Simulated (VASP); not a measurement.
Si4S:

```
CELL_PARAMETERS angstrom
3.62115 0.00000 0.00000
-1.81058 3.13601 0.00000
0.00000 0.00000 7.75235
ATOMIC_POSITIONS crystal
Si 0.00000 0.00000 0.50000
Si 0.50000 0.00000 0.50000
Si 0.00000 0.50000 0.50000
Si 0.50000 0.50000 0.50000
S 0.00000 0.00000 0.00000
```

The cell was generated, and may not be a known phase.

```yaml
Program: VASP 6.6.1
Task: relaxation of cell and atoms
Functional: PBE
Potentials_or_basis: VASP PAW PBE potentials, release 64 (Si, S)
Cutoff: 500 eV
k_mesh: 5 × 5 × 2
Occupations: gaussian, width 0.2 eV
Spin: no spin polarisation
```

At the start: pressure 155.0 GPa; volume 17.61 Å³/atom.

**Question.** Where does the relaxation end?

**Answer.** Over 15 steps the energy falls by 6408.5 meV/atom and the volume is 20.41 Å³/atom (+15.9 %); space group P6/mmm (No. 191, to 0.1 Å) before and after.

The path:
```
step  energy change (eV)  largest force (eV/Å)  pressure (GPa)  volume (Å³)
   1              0.0000                0.0000          154.96        88.04
   2            -17.0322                0.0000           -5.11       432.77
   3            -19.4306                0.0000           -5.57       377.75
   4            -21.4645                0.0000           -5.95       334.33
   5            -28.6030                0.0000           -4.95       191.97
   6            -27.6189                0.0000           11.59       135.13
   7            -29.0470                0.0000           -3.14       175.07
   8            -29.1100                0.0000           -0.99       164.78
   9            -29.1156                0.0000           -1.60       167.19
  10            -29.3176                0.0000           -1.94       160.79
  11            -30.2104                0.0000           -3.18       141.51
  12            -32.0409                0.0000           -0.44       102.74
  13            -32.0336                0.0000            0.65       100.34
  14            -32.0385                0.0000           -0.70       103.27
  15            -32.0425                0.0000           -0.18       102.04
```

Final structure:
```
Si S
1.0
     5.02852    0.00000    0.00000
    -2.51426    4.35482    0.00000
     0.00000    0.00000    4.65977
Si S
4 1
Direct
  0.00000 0.00000 0.50000
  0.50000 0.00000 0.50000
  0.00000 0.50000 0.50000
  0.50000 0.50000 0.50000
  0.00000 0.00000 0.00000
```

Caveat: the k points lie up to 0.67 Å⁻¹ apart in the final cell, too coarse for converged energies and pressures of a metal; the volume moved by over 15 % at a fixed basis, so the end points are rough.

Cost: the PBE cell relaxation behind this (5 atoms in its input) needed 4 min of wall time on one MPI rank of Intel Xeon 8481C. Launch command: `mpirun -np 1 vasp_std > vasp.out`. The host was shared, so the time is rough.
